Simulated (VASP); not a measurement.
Wanted: the native input for a VASP 6.6.1 run.

```yaml
Task: single point
Functional: PBE
Potentials_or_basis: VASP PAW PBE potentials, release 64 (Sc_sv, As)
Cutoff: 520 eV
k_mesh: 3 × 3 × 3
Occupations: gaussian, width 0.2 eV
Spin: no spin polarisation
Dipole_correction: no
Further_INCAR_settings: ALGO = Normal; EDIFF = 1e-06; NBANDS = 51
```

The structure of Sc7As lies in POSCAR:

```
Sc7As
1.0
    6.1005404577     -0.0000000030      0.0000000000
   -3.0502702263      5.2832230147      0.0000000000
    0.0000000000      0.0000000000      5.8395190811
Sc As
7 1
Direct
    0.5000000000      0.0000000000      0.5000000000
    0.0000000000      0.5000000000      0.5000000000
    0.5000000000      0.5000000000      0.5000000000
    0.5000000000      0.0000000000      0.0000000000
    0.0000000000      0.5000000000      0.0000000000
    0.5000000000      0.5000000000      0.0000000000
    0.0000000000      0.0000000000      0.5000000000
    0.0000000000      0.0000000000      0.0000000000
```

The cell was generated, and may not be a known phase.

The input as run:

INCAR

```
SYSTEM = Sc7As
  ALGO = Normal
  EDIFF = 1E-6
  ENCUT = 520
  GGA = PE
  ISIF = 2
  ISMEAR = 0
  LASPH = .True.
  LCHARG = .False.
  LREAL = .False.
  LWAVE = .False.
  NBANDS = 51
  NELM = 60
  PREC = Accurate
  SIGMA = 0.2
```

KPOINTS

```
k-points
0
Gamma
  3 3 3
  0 0 0
```

Potentials or basis: VASP PAW PBE potentials, release 64 (Sc_sv, As).

Launch:

```console
$ cat potpaw_PBE.64/Sc_sv/POTCAR potpaw_PBE.64/As/POTCAR > POTCAR
$ mpirun -np 1 vasp_std > vasp.out
```

Results of the run:

```yaml
Pressure: 0.0 GPa
Band_gap_on_the_k_mesh: zero (bands 41 and 42 overlap by 0.63 eV)
```

Caveat: the k points lie up to 0.40 Å⁻¹ apart, too coarse for converged energies and pressures of a metal.

Wall time 50 s on 1 thread of Intel(R) Xeon(R) 6975P-C (Granite Rapids), with other jobs on the host, peak memory 0.32 GiB.
